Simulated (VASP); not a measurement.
Write the native input for VASP 6.6.1 that does the following.

| Property | Result |
| --- | --- |
| Task | single point |
| Functional | PBE |
| Potentials or basis | VASP PAW PBE potentials, release 64 (W_sv) |
| Cutoff | 500 eV |
| k mesh | 18 × 18 × 18 |
| Occupations | gaussian, width 0.05 eV |
| Spin | no spin polarisation |
| Dipole correction | no |
| Further INCAR settings | ALGO = Normal; EDIFF = 1e-06; NBANDS = 13 |

The structure of W lies in POSCAR:

```
W
1.0
   -1.6045733530      1.6045733530      1.6045733530
    1.6045733530     -1.6045733530      1.6045733530
    1.6045733530      1.6045733530     -1.6045733530
W
1
Direct
    0.0000000000      0.0000000000      0.0000000000
```

The input as run:

INCAR

```
  ALGO = Normal
  EDIFF = 1E-6
  ENCUT = 500
  GGA = PE
  GGA_COMPAT = F
  ISIF = 2
  ISMEAR = 0
  LASPH = T
  LCHARG = F
  LREAL = F
  LWAVE = F
  NBANDS = 13
  NELM = 120
  PREC = Accurate
  SIGMA = 0.05
```

KPOINTS

```
k-points
0
Gamma
  18 18 18
```

Potentials or basis: VASP PAW PBE potentials, release 64 (W_sv).

Launch:

```sh
$ cat potpaw_PBE.64/W_sv/POTCAR > POTCAR
$ mpirun -np 1 vasp_std > vasp.out
```

Results of the run:

- Pressure: -6.6 GPa
- Band gap on the k mesh: zero (bands 7 and 8 overlap by 6.03 eV)

Caveat: the cell stands under tension; spin-orbit coupling is left out, which moves the levels of the heavy elements.

It took 16 s on 1 thread of Intel Xeon 8481C, with other jobs on the host, peak memory 0.16 GiB.
